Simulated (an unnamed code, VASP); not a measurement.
## One calculation of Cu, two programs

INCAR

```
SYSTEM = Cu
PREC = Accurate
ENCUT = 520
EDIFF = 1E-6
ISMEAR = -1
SIGMA = 0.01
LREAL = .FALSE.
LASPH = .TRUE.
NELM = 100
ALGO = Normal
ISIF = 2
LWAVE = .FALSE.
LCHARG = .TRUE.
LELF = .TRUE.
LVHAR = .TRUE.
NBANDS = 12
```

File KPOINTS:

```
regular mesh
0
G
  15 15 15
  0 0 0
```

File POSCAR:

```
Cu
1.0
    0.0000000000      1.7588202533      1.7588202533
    1.7588202533      0.0000000000      1.7588202533
    1.7588202533      1.7588202533      0.0000000000
Cu
1
Direct
    0.0000000000      0.0000000000      0.0000000000
```

Input for the unnamed code:

```yaml
crystal:
  lattice:
    - [0.0, 1.7588202533, 1.7588202533]
    - [1.7588202533, 0.0, 1.7588202533]
    - [1.7588202533, 1.7588202533, 0.0]
  atoms:
    - { symbol: Cu, position: [0.0, 0.0, 0.0] }
hamiltonian:
  xc: lda
  pseudopotentials:
    kind: paw
    paw:
      Cu: "pseudopotentials/Cu.paw"
basis:
  ecutwfc: 420
  fft_grid_basis: typed
kpoints:
  mp_grid: { grid: [15, 15, 15], shift: [0, 0, 0] }
magnetization:
  spin_polarized: false
scf:
  occupations: { method: fermi_dirac, width: 0.01 }
  lower_state_search: "off"
output:
  stress: true
```

Alike in both runs: task single point; functional LDA; k mesh 15 × 15 × 15; occupations fermi-dirac, width 0.01 eV; no spin polarisation.

```csv
,VASP,unnamed code
version,VASP 6.6.1,unnamed code
potentials or method,"VASP PAW LDA potentials, release 64 (Cu), cutoff 520 eV","plane waves (420 eV) with PAW, scalar-relativistic"
valence electrons in the cell,11,19
```

The unnamed code gave:

- pressure (GPa): -0.1

Task: Which values does VASP return?

Result: Pressure (GPa): 0.7.

LDA's correlation is that of Perdew and Zunger in VASP and of Perdew and Wang (1992) in the unnamed code. VASP's potentials hold 11 valence electrons a cell and the unnamed code's 19, so a difference there can come from the potentials and not from the codes.

How long it took:

- unnamed code: 1.2 s of wall time on 2 threads of an Arm Neoverse N1, started by `dft run input.yaml --threads 2 --pin off --max-ram 5120MiB --backend cpu --events-out ev --progress --plain --runs-dir out`.

Each run was timed once on a shared host, so it is rough. A run may also have computed things that aren't shown. The unnamed code was a development build. These times show the scale of the cost.
